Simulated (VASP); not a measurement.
EuBi, 2 atoms in the cell. The structure is hexagonal, space group P-6m2 (No. 187). Conventional cell: a = 4.231 Å, b = 4.231 Å, c = 4.799 Å, α = 90.00°, β = 90.00°, γ = 120.00°. Within 4.5 Å of Eu (site symmetry -6m2) lie 6 Bi at 3.42 Å and 6 Eu at 4.23 Å. Within 4.5 Å of Bi (site symmetry -6m2) lie 6 Eu at 3.42 Å and 6 Bi at 4.23 Å. 

| Quantity | Value |
| --- | --- |
| Program | VASP 6.6.1 |
| Task | relaxation of shape and atoms at fixed volume |
| Functional | PBE |
| Potentials or basis | VASP PAW PBE potentials, release 64 (Eu, Bi_d) |
| Cutoff | 600 eV |
| k mesh | 8 × 8 × 8 |
| Occupations | gaussian, width 0.05 eV |
| Spin | collinear spin, ferromagnetic start |
| Starting moments | [7.66, -0.02] μB |
| Hubbard terms | Eu f U = 6.0 eV |
| Dipole correction | no |
| Further INCAR settings | ALGO = Fast; EDIFF = 1e-06; IBRION = 2; EDIFFG = -0.01; NSW = 60; ISIF = 4 |

Potentials or basis: VASP PAW PBE potentials, release 64 (Eu, Bi_d).

Command:

```sh
$ cat potpaw_PBE.64/Eu/POTCAR potpaw_PBE.64/Bi_d/POTCAR > POTCAR
$ mpirun -np 1 vasp_std > vasp.out
```

Hardware: 1 thread of Intel Xeon 8259CL, with other jobs on the host.

Problem. How long does it take, and how much memory?

Solution. It took 23 min on 1 thread of Intel Xeon 8259CL (shared host), peak memory 0.41 GiB. Counts: scf iterations 46, k points 50, ion steps 1.
